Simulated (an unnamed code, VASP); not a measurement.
Al3BN2: VASP beside the unnamed code

```
Al B N
1.0
     2.86834    0.00000    0.00000
    -1.43417    2.48406    0.00000
     0.00000    0.00000    7.86964
Al B N
3 1 2
Cartesian
  0.0000 1.6560 5.5083
  1.4342 0.8280 2.3614
  0.0000 0.0000 0.0000
  0.0000 0.0000 3.9348
  0.0000 1.6560 1.1740
  1.4342 0.8280 6.6956
```

Change from the starting cell: species swapped into the NaFe2O3 type (P-3m1, No. 164).

Alike in both runs: functional PBE; k mesh 18 × 18 × 6; occupations gaussian, width 0.1 eV; no spin polarisation.

The unnamed code relaxed the structure, and its values are those at the end. VASP's run is a single point on that final structure, the one shown.

```csv
,VASP,unnamed code
version,VASP 6.6.1,unnamed code
potentials or method,"VASP PAW PBE potentials, release 64 (Al, B, N)","scalar-relativistic, plane waves, PAW"
plane-wave cutoff (eV),520,420
valence electrons in the cell,22,22
```

The unnamed code gave:

```
gap on the k mesh at the Fermi level (eV) : none
pressure (GPa)                            : 0.0
rms of the force components (eV/Å)        : 0.000
```

Q: Which values does VASP return?

A: gap on the k mesh at the Fermi level (eV): none; pressure (GPa): -0.2; rms of the force components (eV/Å): 0.005.

A gap of «none» marks a metal or a gap that the smearing closes. The functional is the same, so the differences come from potentials, cutoffs and numerics.

Cost of the runs:

- unnamed code: 67 s of wall time on 1 thread of an Intel Xeon at 2.7 GHz, started by `dft run input.yaml --threads 1 --pin off --max-ram 2560MiB --backend cpu --events-out ev --progress --plain --runs-dir out`.

Each time is that of a single run on a host shared with other jobs, which can slow it. The unnamed code's time covers its whole relaxation, of 6 steps. The unnamed code was a development build. These times show the scale of the cost.
